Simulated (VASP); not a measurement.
Write the native input for VASP 6.6.1 that does the following.

```yaml
Task: single point
Functional: PBE
Potentials_or_basis: VASP PAW PBE potentials, release 64 (Mg, H)
Cutoff: 600 eV
k_mesh: 8 × 8 × 8
Occupations: gaussian, width 0.02 eV
Spin: no spin polarisation
Dipole_correction: no
Further_INCAR_settings: ALGO = Normal; EDIFF = 1e-06; NBANDS = 9
```

The structure of MgH2 lies in POSCAR:

```
MgH2
1.0
    3.7048226192      0.0000000000      0.0000000000
    0.0000000000      3.7048226192      0.0000000000
    0.0000000000      0.0000000000      5.5863777115
Mg H
1 2
Direct
    0.0000000000      0.0000000000      0.0000000000
    0.5000000000      0.0000000000      0.0000000000
    0.0000000000      0.5000000000      0.0000000000
```

This cell differs from its parent crystal: atoms taken out.

The input as run:

INCAR

```
PREC = Accurate ; ENCUT = 600
EDIFF = 1E-6 ; ISMEAR = 0
SIGMA = 0.02 ; LREAL = False
LASPH = True ; NELM = 120
ALGO = Normal ; ISIF = 2
LWAVE = False ; LCHARG = True
GGA = PE ; LELF = True
LVHAR = True ; NBANDS = 9
GGA_COMPAT = False
```

KPOINTS

```
Automatic mesh
0
Gamma
  8 8 8
```

Potentials or basis: VASP PAW PBE potentials, release 64 (Mg, H).

Run with:

```sh
$ cat potpaw_PBE.64/Mg/POTCAR potpaw_PBE.64/H/POTCAR > POTCAR
$ mpirun -np 1 vasp_std > vasp.out
```

It gave:

```json
{
  "Pressure": "0.0 GPa",
  "Band gap on the k mesh": "0.91 eV"
}
```

Caveat: the cell differs from its parent crystal (atoms taken out).

It took 38 s on 1 thread of Intel Xeon 8481C (shared host), peak memory 0.24 GiB.
